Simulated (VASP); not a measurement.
## GaN: relaxation of cell and atoms with PBE

Crystal: GaN.

```xyz
2
Lattice="1.7570 1.0144 4.4084 -1.7570 1.0144 4.4084 0.0000 -2.0288 4.4084" Properties=species:S:1:pos:R:3 pbc="T T T"
Ga    0.0000    0.0000    0.0000
N     0.0000    0.0000    6.6126
```

The cell was generated, and may not be a known phase.

```yaml
Program: VASP 6.6.1
Task: relaxation of cell and atoms
Functional: PBE
Potentials_or_basis: VASP PAW PBE potentials, release 64 (Ga_d, N)
Cutoff: 800 eV
k_mesh: 6 × 6 × 6
Occupations: gaussian, width 0.1 eV
Spin: collinear spin, ferromagnetic start
Starting_moments: "[0.0, 1.0] μB"
Dipole_correction: no
Second_try: crashed
Further_INCAR_settings: ALGO = All; EDIFF = 1e-07; IBRION = 2; EDIFFG = -0.04; NSW = 90; ISIF = 3
```

```yaml
Relaxed_volume: 9.75 Å³/atom
Relaxed_cell: a = 3.021 Å, b = 3.021 Å, c = 3.021 Å, α = 60.02°, β = 60.02°, γ = 60.02°
Space_group_after_relaxing_to_0.1_Å: Fm-3m (No. 225)
Pressure_after_relaxing: 0.0 GPa
Band_gap_on_the_k_mesh: 0.36 eV (least direct gap 2.34 eV)
Net_moment: 0.00 μB per cell
Valence_electrons_inside_the_program's_atomic_spheres: Ga 11.59; N 3.67
```

Stress tensor (GPa, compression positive):
```
-0.11  0.00  0.00
 0.00 -0.11  0.00
 0.00  0.00  0.07
```

Final structure:
```cif
data_structure
_symmetry_space_group_name_H-M 'P 1'
_symmetry_Int_Tables_number 1
_cell_length_a 3.0211
_cell_length_b 3.0211
_cell_length_c 3.0211
_cell_angle_alpha 60.020
_cell_angle_beta 60.020
_cell_angle_gamma 60.020
_cell_volume 19.51
loop_
_atom_site_label
_atom_site_type_symbol
_atom_site_fract_x
_atom_site_fract_y
_atom_site_fract_z
_atom_site_occupancy
Ga1 Ga 0.00000 0.00000 0.00000 1
N1 N 0.50000 0.50000 0.50000 1
```

Levels at points of the mesh, in eV from the valence-band top:
Spin up:
```csv
k point,band 7,band 8,band 9,band 10,band 11,band 12
"(0.00, 0.00, 0.00)",-0.49,-0.49,-0.48,1.85,14.50,14.50
"(0.50, 0.00, 0.00)",-8.10,-0.18,-0.18,4.54,8.88,8.89
"(0.50, 0.50, 0.00)",-6.89,-2.94,-2.93,0.36,7.77,11.59
"(0.50, 0.50, 0.50)",-8.10,-0.18,-0.18,4.53,8.88,8.88
```
Spin down:
| k point | band 6 | band 7 | band 8 | band 9 | band 10 | band 11 | band 12 | band 13 |
| --- | --- | --- | --- | --- | --- | --- | --- | --- |
| (0.00, 0.00, 0.00) | -13.95 | -0.49 | -0.49 | -0.48 | 1.85 | 14.50 | 14.50 | 14.52 |
| (0.50, 0.00, 0.00) | -13.83 | -8.10 | -0.18 | -0.18 | 4.54 | 8.88 | 8.89 | 8.97 |
| (0.50, 0.50, 0.00) | -11.08 | -6.89 | -2.94 | -2.93 | 0.36 | 7.77 | 11.59 | 14.06 |
| (0.50, 0.50, 0.50) | -13.83 | -8.10 | -0.18 | -0.18 | 4.53 | 8.88 | 8.88 | 8.97 |

Run time: 19 min on 4 MPI ranks on AMD EPYC 7R13 Processor (Zen 3), with other jobs on the host, peak memory 0.71 GiB a rank.

Caveat: the volume moved by over 15 % at a fixed basis, so the end points are rough; semilocal functionals underestimate gaps, and a narrow one can read as zero. A k mesh can miss the band edges.
